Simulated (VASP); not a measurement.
A run of VASP 6.6.1:

File INCAR:

```
PREC = Accurate ; ENCUT = 520
EDIFF = 1E-6 ; ISMEAR = 0
SIGMA = 0.01 ; LREAL = F
LASPH = T ; NELM = 80
ALGO = Normal ; ISIF = 2
LWAVE = F ; LCHARG = F
GGA = PE ; IBRION = 2
NSW = 80 ; EDIFFG = -0.003
```

The input KPOINTS:

```
regular mesh
0
Gamma
  12 12 3
```

Contents of POSCAR:

```
MoS2
1.0
    3.1610000000      0.0000000000      0.0000000000
   -1.5805000000      2.7375063014      0.0000000000
    0.0000000000      0.0000000000     12.2950000000
Mo S
2 4
Direct
    0.3333333333      0.6666666667      0.2500000000
    0.6666666667      0.3333333333      0.7500000000
    0.3333333333      0.6666666667      0.6275000000
    0.6666666667      0.3333333333      0.1275000000
    0.3333333333      0.6666666667      0.8725000000
    0.6666666667      0.3333333333      0.3725000000
```

Potentials or basis: VASP PAW PBE potentials, release 64 (Mo_sv, S).

Run with:

```sh
$ cat potpaw_PBE.64/Mo_sv/POTCAR potpaw_PBE.64/S/POTCAR > POTCAR
$ mpirun -np 1 vasp_std > vasp.out
```

Hardware: 1 thread of Intel(R) Xeon(R) Processor (Emerald Rapids), on a shared host.

**Question.** How long does it take, and how much memory?

**Answer.** Wall time 5 min on 1 thread of Intel(R) Xeon(R) Processor (Emerald Rapids), on a shared host, peak memory 0.28 GiB. Counts: scf iterations 27, k points 38, ion steps 3.
